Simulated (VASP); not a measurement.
# SnC2 (Immm) in VASP: a series of runs, part 2 of 2

VASP 6.6.1. Earlier steps stand in the parts before.

### 4 Single point, PBEsol

This run uses another cell than the first one, of 13.87 Å³/atom.

Contents of INCAR:

```
SYSTEM = SnC2
PREC = Accurate
ENCUT = 520
EDIFF = 1E-6
ISMEAR = 0
SIGMA = 0.1
LREAL = .False.
LASPH = .True.
NELM = 80
ALGO = Normal
ISIF = 2
LWAVE = .False.
LCHARG = .False.
GGA = PS
NBANDS = 18
```

Contents of KPOINTS:

```
regular mesh
0
Gamma
  16 16 16
  0 0 0
```

Contents of POSCAR:

```
SnC2
1.0
   -1.6922695351      2.1470136689      2.8623080921
    1.6922695351     -2.1470136689      2.8623080921
    1.6922695351      2.1470136689     -2.8623080921
Sn C
1 2
Direct
    0.0000000000      0.0000000000      0.0000000000
    0.3449621300      0.5000000000      0.8449621300
    0.6550378700      0.5000000000      0.1550378700
```

Potentials or basis: VASP PAW PBE potentials, release 64 (Sn_d, C).

On the command line:

```bash
> cat potpaw_PBE.64/Sn_d/POTCAR potpaw_PBE.64/C/POTCAR > POTCAR
> mpirun -np 1 vasp_std > vasp.out
```

OUTCAR:

```text
SYSTEM = SnC2
   PREC = Accurate
   ENCUT = 520
   EDIFF = 1E-6
   ISMEAR = 0
   LREAL = .False.
   LASPH = .True.
   NELM = 80
   ISIF = 2
   GGA = PS

 ion  position               nearest neighbor table
   1  0.000  0.000  0.000-   2 2.25   3 2.25   2 2.25   3 2.25
   2  0.345  0.500  0.845-   3 1.33   1 2.25   1 2.25
   3  0.655  0.500  0.155-   2 1.33   1 2.25   1 2.25

  LATTYP: Found a body centered orthorhombic cell.
 ALAT       =     3.3845390702
 B/A-ratio  =     1.2687185016
 C/A-ratio  =     1.6914020094

  Lattice vectors:

 A1 = (  -1.6922695351,   2.1470136689,   2.8623080921)
 A2 = (   1.6922695351,  -2.1470136689,   2.8623080921)
 A3 = (   1.6922695351,   2.1470136689,  -2.8623080921)

Analysis of symmetry for initial positions (statically):
=====================================================================
 Subroutine PRICEL returns:
 Original cell was already a primitive cell.

 Routine SETGRP: Setting up the symmetry group for a
 body centered orthorhombic supercell.

 Subroutine GETGRP returns: Found  8 space group operations
 (whereof  8 operations were pure point group operations)
[... 166 lines left out ...]

 E-fermi :   7.8323     XC(G=0): -10.9948

 val. band max:        7.8299884361   @ k =  -0.1875  -0.1250   0.0625
 cond. band min:       7.8368338612   @ k =  -0.1875  -0.1875   0.0625
 fundamental gap:      0.0068454251
 Fermi energy:         7.8323191733

 k-point     1 :       0.0000    0.0000    0.0000
  band No.  band energies     occupation
      1     -14.3111      2.00000
      2     -14.1984      2.00000
      3     -14.1563      2.00000
      4     -14.0757      2.00000
      5     -14.0672      2.00000
      6      -8.4314      2.00000
[... 481 lines left out ...]
      5     -14.0627      2.00000
      6      -8.3159      2.00000
[... 10 lines left out ...]
     17      16.1365      0.00000
     18      17.1742      0.00000

 [... further k-points ...]

------------------------ aborting loop because EDIFF is reached ----------------------------------------

  FORCE on cell =-STRESS in cart. coord.  units (eV):
  Direction    XX          YY          ZZ          XY          YZ          ZX
  --------------------------------------------------------------------------------------
  -------------------------------------------------------------------------------------
  Total       -0.0054571      0.1250569     -0.0097370      0.0000000      0.0000000      0.0000000
  in kB       -0.2101785      4.8165674     -0.3750218      0.0000000      0.0000000      0.0000000
  external PRESSURE =       1.4104557 kB  Pullay stress =       0.0000000 kB

 VOLUME and BASIS-vectors are now :
 -----------------------------------------------------------------------------
  energy-cutoff  :      520.00
  volume of cell :       41.60
      direct lattice vectors                 reciprocal lattice vectors
    -1.692269535  2.147013669  2.862308092     0.000000000  0.232881610  0.174684200
     1.692269535 -2.147013669  2.862308092     0.295461207  0.000000000  0.174684200
     1.692269535  2.147013669 -2.862308092     0.295461207  0.232881610  0.000000000

 POSITION                                       TOTAL-FORCE (eV/Angst)
 -----------------------------------------------------------------------------------
      0.00000      0.00000      0.00000         0.000000      0.000000     -0.000000
      1.69227      1.48128      0.00000        -0.000000     -0.082023      0.000000
     -0.00000      0.66574      2.86231        -0.000000      0.082023      0.000000
 -----------------------------------------------------------------------------------
    total drift:                               -0.000000     -0.000000      0.000000

  FREE ENERGIE OF THE ION-ELECTRON SYSTEM (eV)
  ---------------------------------------------------
  free  energy   TOTEN  =       -19.9229436294 eV

  energy  without entropy=      -19.9184576238  energy(sigma->0) =      -19.92070063
```

OSZICAR:

```text
N       E                     dE             d eps       ncg     rms          rms(c)
DAV:   1     0.153414791858E+03    0.15341E+03   -0.11082E+04 23190   0.168E+03
DAV:   2    -0.631945277555E+01   -0.15973E+03   -0.15376E+03 24706   0.395E+02
DAV:   3    -0.218085984263E+02   -0.15489E+02   -0.15262E+02 26916   0.107E+02
DAV:   4    -0.222497918784E+02   -0.44119E+00   -0.43924E+00 27284   0.182E+01
DAV:   5    -0.222605191563E+02   -0.10727E-01   -0.10725E-01 29184   0.291E+00    0.786E+00
DAV:   6    -0.200039866507E+02    0.22565E+01   -0.55855E+00 31410   0.227E+01    0.364E+00
DAV:   7    -0.199390117562E+02    0.64975E-01   -0.73462E-01 24120   0.523E+00    0.171E+00
DAV:   8    -0.199238122991E+02    0.15199E-01   -0.48503E-02 29030   0.237E+00    0.370E-01
DAV:   9    -0.199228877305E+02    0.92457E-03   -0.62869E-03 33396   0.798E-01    0.810E-02
DAV:  10    -0.199229252082E+02   -0.37478E-04   -0.68579E-04 27868   0.238E-01    0.377E-02
DAV:  11    -0.199229416753E+02   -0.16467E-04   -0.43349E-05 26954   0.559E-02    0.170E-02
DAV:  12    -0.199229436377E+02   -0.19624E-05   -0.64066E-06 27920   0.351E-02    0.266E-03
DAV:  13    -0.199229436294E+02    0.82969E-08   -0.31539E-07 13628   0.543E-03
   1 F= -.19922944E+02 E0= -.19920701E+02  d E =-.448601E-02
```

It took 9.9 min on 1 thread of Intel Xeon Platinum 8259CL at 2.50GHz (Skylake/Cascade Lake), shared host; peak memory 0.52 GiB.

What came out:

```yaml
Free_energy: -19.9229 eV
Pressure: 0.1 GPa
Largest_force: 0.082 eV/Å
Band_gap_on_the_k_mesh: zero (bands 11 and 12 overlap by 2.51 eV)
```

Forces in eV/Å, atoms in the order of the input:
```
Sn   0.000  0.000  0.000
C    0.000 -0.082  0.000
C    0.000  0.082  0.000
```

Stress tensor (GPa, compression positive):
```
-0.02  0.00  0.00
 0.00  0.48  0.00
 0.00  0.00 -0.04
```

Caveat: the PAW data sets were made with another functional, which shifts forces and pressure a little; spin-orbit coupling is left out, which moves the levels of the heavy elements.

### 5 Overview

| task | cell | k mesh | cutoff (eV) | gap on the mesh (eV) | pressure (GPa) | largest force (eV/Å) |
| --- | --- | --- | --- | --- | --- | --- |
| single point | a = 3.932 Å, angles 128.8, 113.6, 88.5°, 3 atoms, atomic positions A | 8 × 8 × 8 | 520 | none | 0.2 | 0.10 |
| relaxation of cell and atoms | relaxed from a = 3.723 Å, angles 124.8, 106.7, 98.2°, 3 atoms, atomic positions B | 8 × 8 × 8 | 600 | none | -0.1 | 0.01 |
| single point | a = 3.958 Å, angles 129.4, 114.3, 87.4°, 3 atoms, atomic positions C | 16 × 16 × 16 | 520 | none | 0.1 | 0.08 |

Alike in all rows: level PBEsol; potentials or basis VASP PAW PBE potentials, release 64 (Sn_d, C); no spin polarisation; smearing gaussian 0.1 eV.

Caveats: the PAW data sets were made with another functional, which shifts forces and pressure a little; spin-orbit coupling is left out, which moves the levels of the heavy elements.

Absolute energies hang on the potentials; compare differences alone.
